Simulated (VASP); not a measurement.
# PbS2 (Fm-3m) in VASP: further runs, part 2 of 3

VASP 6.6.1. Earlier steps stand in the parts before.

### 3 Single point, PBE (22.79 Å³/atom)

This run uses another cell than the first one, of 22.79 Å³/atom.

INCAR reads:

```
PREC = Accurate
ENCUT = 500
EDIFF = 1E-6
ISMEAR = 0
SIGMA = 0.05
LREAL = False
LASPH = True
NELM = 120
ALGO = Normal
ISIF = 2
LWAVE = False
LCHARG = False
GGA = PE
NBANDS = 20
GGA_COMPAT = False
```

KPOINTS reads:

```
regular mesh
0
Gamma
  10 10 10
```

POSCAR reads:

```
PbS2
1.0
    0.0000000000      3.2453635110      3.2453635110
    3.2453635110      0.0000000000      3.2453635110
    3.2453635110      3.2453635110      0.0000000000
Pb S
1 2
Direct
    0.0000000000      0.0000000000      0.0000000000
    0.2500000000      0.2500000000      0.2500000000
    0.7500000000      0.7500000000      0.7500000000
```

Potentials or basis: VASP PAW PBE potentials, release 64 (Pb_d, S).

The run is started by

```bash
$ cat potpaw_PBE.64/Pb_d/POTCAR potpaw_PBE.64/S/POTCAR > POTCAR
$ mpirun -np 1 vasp_std > vasp.out
```

OUTCAR:

```text
PREC = Accurate
   ENCUT = 500
   EDIFF = 1E-6
   ISMEAR = 0
   LREAL = False
   LASPH = True
   NELM = 120
   ISIF = 2
   GGA = PE

 ion  position               nearest neighbor table
   1  0.000  0.000  0.000-   3 2.81   3 2.81   3 2.81   2 2.81   2 2.81   2 2.81   3 2.81   2 2.81

   2  0.250  0.250  0.250-   1 2.81   1 2.81   1 2.81   1 2.81
   3  0.750  0.750  0.750-   1 2.81   1 2.81   1 2.81   1 2.81

  LATTYP: Found a face centered cubic cell.
 ALAT       =     6.4907270220

  Lattice vectors:

 A1 = (   0.0000000000,   3.2453635110,   3.2453635110)
 A2 = (   3.2453635110,   0.0000000000,   3.2453635110)
 A3 = (   3.2453635110,   3.2453635110,   0.0000000000)

Analysis of symmetry for initial positions (statically):
=====================================================================
 Subroutine PRICEL returns:
 Original cell was already a primitive cell.

 Routine SETGRP: Setting up the symmetry group for a
 face centered cubic supercell.

 Subroutine GETGRP returns: Found 48 space group operations
 (whereof 48 operations were pure point group operations)
 out of a pool of 48 trial point group operations.

The static configuration has the point symmetry O_h .

Analysis of symmetry for dynamics (positions and initial velocities):
=====================================================================
 Subroutine PRICEL returns:
 Original cell was already a primitive cell.

 Routine SETGRP: Setting up the symmetry group for a
 face centered cubic supercell.

 Subroutine GETGRP returns: Found 48 space group operations
 (whereof 48 operations were pure point group operations)
 out of a pool of 48 trial point group operations.

The dynamic configuration has the point symmetry O_h .

 Subroutine INISYM returns: Found 48 space group operations
[... 114 lines left out ...]
   ISMEAR =     0;   SIGMA  =   0.05  broadening in eV -4-tet -1-fermi 0-gaus
   EFERMI_NEDOS =   21; number of points for ismear=-14 and -15
   IALGO  =     38    algorithm
   IMIX   =      4    mixing-type and parameters
     AMIX     =   0.40;   BMIX     =  1.00
     AMIX_MAG =   1.60;   BMIX_MAG =  1.00
  volume/ion in A,a.u.               =      22.79       153.78
  Fermi-wavevector in a.u.,A,eV,Ry     =   1.186113  2.241428 19.141536  1.406863
  Thomas-Fermi vector in A             =   2.322292
   LORBIT       =      0    0 simple, 1 ext, 2 COOP (PROOUT), +10 PAW based schemes
   GGA     = PE    functional components
   LHFCALC =     F    Hartree Fock is set to
   AEXX    =    0.0000 exact exchange contribution
   IVDW    =     0    specifies the selected vdW correction
   LEPSILON=     F    determine dielectric tensor
   LRPA    =     F    only Hartree local field effects (RPA)
 non-spin polarized calculation
 Gauss-broadening in eV      SIGMA  =   0.05
  energy-cutoff  :      500.00
  volume of cell :       68.36
 maximum number of plane-waves:      1807
 NGX is ok and might be reduce to    36
   NGX = 17   NGY = 17   NGZ = 17

 number of electron      26.0000005 magnetization

 Free energy of the ion-electron system (eV)
  ---------------------------------------------------
  ext. energy  EPLUGINS =         0.00000000
  ---------------------------------------------------
  free energy    TOTEN  =       -10.70337705 eV

  energy without entropy =      -10.69917816  energy(sigma->0) =      -10.70127761

 E-fermi :   5.3935     XC(G=0):  -9.8646

 val. band max:        5.3871162628   @ k =  -0.2000   0.3000   0.1000
 cond. band min:       5.4102527460   @ k =   0.5000   0.3000   0.1000
 fundamental gap:      0.0231364832
 Fermi energy:         5.3935064368

 k-point     1 :       0.0000    0.0000    0.0000
  band No.  band energies     occupation
      1     -10.8969      2.00000
      2     -10.8969      2.00000
      3     -10.8969      2.00000
      4     -10.8074      2.00000
      5     -10.8074      2.00000
      6      -8.7491      2.00000
[... 541 lines left out ...]
     19      13.3833      0.00000
     20      15.5719      0.00000

 [... further k-points ...]

------------------------ aborting loop because EDIFF is reached ----------------------------------------

  FORCE on cell =-STRESS in cart. coord.  units (eV):
  Direction    XX          YY          ZZ          XY          YZ          ZX
  --------------------------------------------------------------------------------------
  -------------------------------------------------------------------------------------
  Total        3.4358440      3.4358440      3.4358440      0.0000000      0.0000000      0.0000000
  in kB       80.5237480     80.5237480     80.5237480      0.0000000      0.0000000      0.0000000
  external PRESSURE =      80.5237480 kB  Pullay stress =       0.0000000 kB

 VOLUME and BASIS-vectors are now :
 -----------------------------------------------------------------------------
  energy-cutoff  :      500.00
  volume of cell :       68.36
      direct lattice vectors                 reciprocal lattice vectors
     0.000000000  3.245363511  3.245363511    -0.154065946  0.154065946  0.154065946
     3.245363511  0.000000000  3.245363511     0.154065946 -0.154065946  0.154065946
     3.245363511  3.245363511  0.000000000     0.154065946  0.154065946 -0.154065946

 POSITION                                       TOTAL-FORCE (eV/Angst)
 -----------------------------------------------------------------------------------
      0.00000      0.00000      0.00000         0.000000     -0.000000      0.000000
      1.62268      1.62268      1.62268        -0.000000      0.000000     -0.000000
      4.86805      4.86805      4.86805         0.000000      0.000000     -0.000000
 -----------------------------------------------------------------------------------
    total drift:                               -0.000000      0.000000      0.000000

  FREE ENERGIE OF THE ION-ELECTRON SYSTEM (eV)
  ---------------------------------------------------
  free  energy   TOTEN  =       -10.7033770511 eV

  energy  without entropy=      -10.6991781628  energy(sigma->0) =      -10.70127761
```

Run time: 1.7 min. Hardware: 1 thread of Intel Xeon 8259CL, shared host; peak memory 0.23 GiB.

Results:

```
Free energy            : -10.7034 eV
Pressure               : 8.1 GPa
Band gap on the k mesh : zero (bands 13 and 14 overlap by 1.54 eV)
```

Levels at points of the mesh, in eV from the Fermi level:
| k point | band 11 | band 12 | band 13 | band 14 | band 15 | band 16 |
| --- | --- | --- | --- | --- | --- | --- |
| (0.00, 0.00, 0.00) | -2.55 | -1.28 | -1.28 | -1.28 | 2.60 | 2.60 |
| (0.50, 0.00, 0.00) | -2.82 | -1.82 | -1.82 | 1.05 | 5.09 | 5.09 |
| (0.50, 0.50, 0.00) | -1.10 | 0.23 | 0.23 | 0.48 | 4.03 | 6.77 |

Caveat: the cell stands under pressure; spin-orbit coupling is left out, which moves the levels of the heavy elements.

### 4 Single point, PBE (24.57 Å³/atom)

This run uses another cell than the first one, of 24.57 Å³/atom.

INCAR reads:

```
SYSTEM = PbS2
ALGO = Normal
EDIFF = 1E-6
ENCUT = 500
GGA = PE
GGA_COMPAT = .False.
ISIF = 2
ISMEAR = 0
LASPH = .True.
LCHARG = .True.
LELF = .True.
LREAL = .False.
LVHAR = .True.
LWAVE = .False.
NBANDS = 20
NELM = 120
PREC = Accurate
SIGMA = 0.05
```

KPOINTS reads:

```
k-points
0
Gamma
  10 10 10
  0 0 0
```

POSCAR reads:

```
PbS2
1.0
    0.0000000000      3.3276717015      3.3276717015
    3.3276717015      0.0000000000      3.3276717015
    3.3276717015      3.3276717015      0.0000000000
Pb S
1 2
Direct
    0.0000000000      0.0000000000      0.0000000000
    0.2500000000      0.2500000000      0.2500000000
    0.7500000000      0.7500000000      0.7500000000
```

The run is started by

```bash
$ cat potpaw_PBE.64/Pb_d/POTCAR potpaw_PBE.64/S/POTCAR > POTCAR
$ mpirun -np 1 vasp_std > vasp.out
```

Run time: 1.8 min. Hardware: 1 thread of Intel Xeon 8259CL, shared host; peak memory 0.23 GiB.

Results (log left out):

```
Free energy            : -10.8806 eV
Pressure               : 2.8 GPa
Band gap on the k mesh : zero (bands 13 and 14 overlap by 1.38 eV)
```

Levels at points of the mesh, in eV from the Fermi level:
```csv
k point,band 11,band 12,band 13,band 14,band 15,band 16
"(0.00, 0.00, 0.00)",-2.31,-1.12,-1.12,-1.12,2.74,2.74
"(0.50, 0.00, 0.00)",-2.57,-1.62,-1.62,0.83,4.94,4.94
"(0.50, 0.50, 0.00)",-1.03,0.21,0.21,0.45,3.76,6.46
```

Caveat: spin-orbit coupling is left out, which moves the levels of the heavy elements.

### 5 Single point, PBE (24.96 Å³/atom)

This run uses another cell than the first one, of 24.96 Å³/atom.

INCAR reads:

```
ALGO = Normal
EDIFF = 1E-6
ENCUT = 500
GGA = PE
GGA_COMPAT = F
ISIF = 2
ISMEAR = 0
LASPH = T
LCHARG = F
LREAL = F
LWAVE = F
NBANDS = 20
NELM = 120
PREC = Accurate
SIGMA = 0.05
```

KPOINTS reads:

```
k-points
0
Gamma
  10 10 10
```

POSCAR reads:

```
PbS2
1.0
    0.0000000000      3.3451860857      3.3451860857
    3.3451860857      0.0000000000      3.3451860857
    3.3451860857      3.3451860857      0.0000000000
Pb S
1 2
Direct
    0.0000000000      0.0000000000      0.0000000000
    0.2500000000      0.2500000000      0.2500000000
    0.7500000000      0.7500000000      0.7500000000
```

Potentials or basis: VASP PAW PBE potentials, release 64 (Pb_d, S).

The run is started by

```bash
$ cat potpaw_PBE.64/Pb_d/POTCAR potpaw_PBE.64/S/POTCAR > POTCAR
$ mpirun -np 1 vasp_std > vasp.out
```

OUTCAR:

```text
EDIFF = 1E-6
   ENCUT = 500
   GGA = PE
   ISIF = 2
   ISMEAR = 0
   LASPH = T
   LREAL = F
   NELM = 120
   PREC = Accurate

 ion  position               nearest neighbor table
   1  0.000  0.000  0.000-   3 2.90   3 2.90   3 2.90   2 2.90   3 2.90   2 2.90   2 2.90   2 2.90

   2  0.250  0.250  0.250-   1 2.90   1 2.90   1 2.90   1 2.90
   3  0.750  0.750  0.750-   1 2.90   1 2.90   1 2.90   1 2.90

  LATTYP: Found a face centered cubic cell.
 ALAT       =     6.6903721714

  Lattice vectors:

 A1 = (   0.0000000000,   3.3451860857,   3.3451860857)
 A2 = (   3.3451860857,   0.0000000000,   3.3451860857)
 A3 = (   3.3451860857,   3.3451860857,   0.0000000000)

Analysis of symmetry for initial positions (statically):
=====================================================================
 Subroutine PRICEL returns:
 Original cell was already a primitive cell.

 Routine SETGRP: Setting up the symmetry group for a
 face centered cubic supercell.

 Subroutine GETGRP returns: Found 48 space group operations
 (whereof 48 operations were pure point group operations)
 out of a pool of 48 trial point group operations.

The static configuration has the point symmetry O_h .

Analysis of symmetry for dynamics (positions and initial velocities):
=====================================================================
 Subroutine PRICEL returns:
 Original cell was already a primitive cell.

 Routine SETGRP: Setting up the symmetry group for a
 face centered cubic supercell.

 Subroutine GETGRP returns: Found 48 space group operations
 (whereof 48 operations were pure point group operations)
 out of a pool of 48 trial point group operations.

The dynamic configuration has the point symmetry O_h .

[... 112 lines left out ...]
   NUPDOWN=      -1.0000    fix difference up-down
   EMIN   =  10.00;   EMAX   =-10.00  energy-range for DOS
   EFERMI =   0.00;   METHOD = LEGACY
   ISMEAR =     0;   SIGMA  =   0.05  broadening in eV -4-tet -1-fermi 0-gaus
   EFERMI_NEDOS =   21; number of points for ismear=-14 and -15
   IALGO  =     38    algorithm
   IMIX   =      4    mixing-type and parameters
     AMIX     =   0.40;   BMIX     =  1.00
     AMIX_MAG =   1.60;   BMIX_MAG =  1.00
  volume/ion in A,a.u.               =      24.96       168.41
  Fermi-wavevector in a.u.,A,eV,Ry     =   1.150718  2.174542 18.016188  1.324152
  Thomas-Fermi vector in A             =   2.287380
   LORBIT       =      0    0 simple, 1 ext, 2 COOP (PROOUT), +10 PAW based schemes
   GGA     = PE    functional components
   LHFCALC =     F    Hartree Fock is set to
   AEXX    =    0.0000 exact exchange contribution
   IVDW    =     0    specifies the selected vdW correction
   LEPSILON=     F    determine dielectric tensor
   LRPA    =     F    only Hartree local field effects (RPA)
 non-spin polarized calculation
 Gauss-broadening in eV      SIGMA  =   0.05
  energy-cutoff  :      500.00
  volume of cell :       74.87
 maximum number of plane-waves:      1917
   NGX = 17   NGY = 17   NGZ = 17

 number of electron      25.9999999 magnetization

 Free energy of the ion-electron system (eV)
  ---------------------------------------------------
  ext. energy  EPLUGINS =         0.00000000
  ---------------------------------------------------
  free energy    TOTEN  =       -10.89842498 eV

  energy without entropy =      -10.89400413  energy(sigma->0) =      -10.89621455

 E-fermi :   4.3217     XC(G=0):  -9.4361

 val. band max:        4.2710256171   @ k =  -0.3000   0.3000   0.1000
 cond. band min:       4.3272129929   @ k =   0.5000   0.3000   0.1000
 fundamental gap:      0.0561873758
 Fermi energy:         4.3216859518

 k-point     1 :       0.0000    0.0000    0.0000
  band No.  band energies     occupation
      1     -11.8219      2.00000
      2     -11.8219      2.00000
      3     -11.8219      2.00000
      4     -11.7643      2.00000
      5     -11.7643      2.00000
      6      -9.1326      2.00000
[... 541 lines left out ...]
     19      12.2878      0.00000
     20      14.5056      0.00000

 [... further k-points ...]

------------------------ aborting loop because EDIFF is reached ----------------------------------------

  FORCE on cell =-STRESS in cart. coord.  units (eV):
  Direction    XX          YY          ZZ          XY          YZ          ZX
  --------------------------------------------------------------------------------------
  -------------------------------------------------------------------------------------
  Total        0.9119407      0.9119407      0.9119407      0.0000000      0.0000000     -0.0000000
  in kB       19.5157984     19.5157984     19.5157984      0.0000000      0.0000000     -0.0000000
  external PRESSURE =      19.5157984 kB  Pullay stress =       0.0000000 kB

 VOLUME and BASIS-vectors are now :
 -----------------------------------------------------------------------------
  energy-cutoff  :      500.00
  volume of cell :       74.87
      direct lattice vectors                 reciprocal lattice vectors
     0.000000000  3.345186086  3.345186086    -0.149468516  0.149468516  0.149468516
     3.345186086  0.000000000  3.345186086     0.149468516 -0.149468516  0.149468516
     3.345186086  3.345186086  0.000000000     0.149468516  0.149468516 -0.149468516

 POSITION                                       TOTAL-FORCE (eV/Angst)
 -----------------------------------------------------------------------------------
      0.00000      0.00000      0.00000         0.000000      0.000000      0.000000
      1.67259      1.67259      1.67259        -0.000000     -0.000000     -0.000000
      5.01778      5.01778      5.01778         0.000000      0.000000      0.000000
 -----------------------------------------------------------------------------------
    total drift:                               -0.000000      0.000000      0.000000

  FREE ENERGIE OF THE ION-ELECTRON SYSTEM (eV)
  ---------------------------------------------------
  free  energy   TOTEN  =       -10.8984249751 eV

  energy  without entropy=      -10.8940041276  energy(sigma->0) =      -10.89621455
```

stdout:

```text
POSCAR found type information on POSCAR PbS
 POSCAR found :  2 types and       3 ions
 scaLAPACK will be used
 LDA part: xc-table for (Slater+PW92), standard interpolation
 POSCAR, INCAR and KPOINTS ok, starting setup
 FFT: planning ... GRIDC
 FFT: planning ... GRID_SOFT
 FFT: planning ... GRID
 WAVECAR not read
 entering main loop
```

Wall time 1.7 min (1 thread of Intel Xeon 8259CL, shared host); peak memory 0.23 GiB.

What came out:

- Free energy: -10.8984 eV
- Pressure: 2.0 GPa
- Band gap on the k mesh: zero (bands 13 and 14 overlap by 1.34 eV)

Levels at points of the mesh, in eV from the Fermi level:
```
           k point  band 9  band 10  band 11  band 12  band 13  band 14  band 15  band 16  band 17  band 18
(0.00, 0.00, 0.00)   -2.26    -2.26    -2.26    -1.08    -1.08    -1.08     2.76     2.76     2.76     7.07
(0.50, 0.00, 0.00)   -2.67    -2.67    -2.51    -1.58    -1.58     0.79     4.91     4.91     6.15     7.78
(0.50, 0.50, 0.00)   -4.05    -4.05    -1.02     0.21     0.21     0.45     3.71     6.40     6.40     7.01
```

Caveat: spin-orbit coupling is left out, which moves the levels of the heavy elements.

[end of part 2 of 3]

The gap in the log of VASP goes by the Fermi energy; the results here count the filled bands.